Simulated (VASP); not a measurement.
## NaI: single point with r2SCAN

NaI, a slab with vacuum:

```
Na I
1.0
     4.57696    0.00000    0.00000
     0.00000    4.57696    0.00000
     0.00000    0.00000   22.47280
Na I
3 3
Direct
  0.00000 0.00000 0.35599
  0.50000 0.50000 0.50061
  0.00000 0.00000 0.63749
  0.50000 0.50000 0.35599
  0.00000 0.00000 0.49817
  0.50000 0.50000 0.64545
```

```json
{
 "Program": "VASP 6.6.1",
 "Task": "single point",
 "Functional": "r2SCAN",
 "Potentials or basis": "VASP PAW PBE potentials, release 64 (Na_pv, I)",
 "Cutoff": "440 eV",
 "k mesh": "3 × 3 × 1",
 "Occupations": "fermi-dirac, width 0.1 eV",
 "Spin": "no spin polarisation"
}
```

```json
{
  "Largest force": "0.117 eV/Å",
  "Band gap on the k mesh": "4.50 eV"
}
```

Forces in eV/Å, atoms in the order of the input:
```
Na   0.000  0.000  0.117
Na   0.000  0.000 -0.002
Na   0.000  0.000  0.015
I    0.000  0.000 -0.112
I    0.000  0.000 -0.008
I    0.000  0.000 -0.009
```

Levels at points of the mesh, in eV from the valence-band top:
```csv
k point,band 17,band 18,band 19,band 20,band 21,band 22,band 23,band 24,band 25,band 26
"(0.00, 0.00, 0.00)",-0.23,-0.23,-0.19,0.00,0.00,4.50,5.12,5.66,6.08,6.33
```

Run time: 3.8 min on 1 thread of Intel Xeon 8481C, on a shared host, peak memory 0.43 GiB.

Caveat: the k points lie up to 0.46 Å⁻¹ apart; the PAW data sets were made with another functional, which shifts forces and pressure a little; spin-orbit coupling is left out, which moves the levels of the heavy elements.
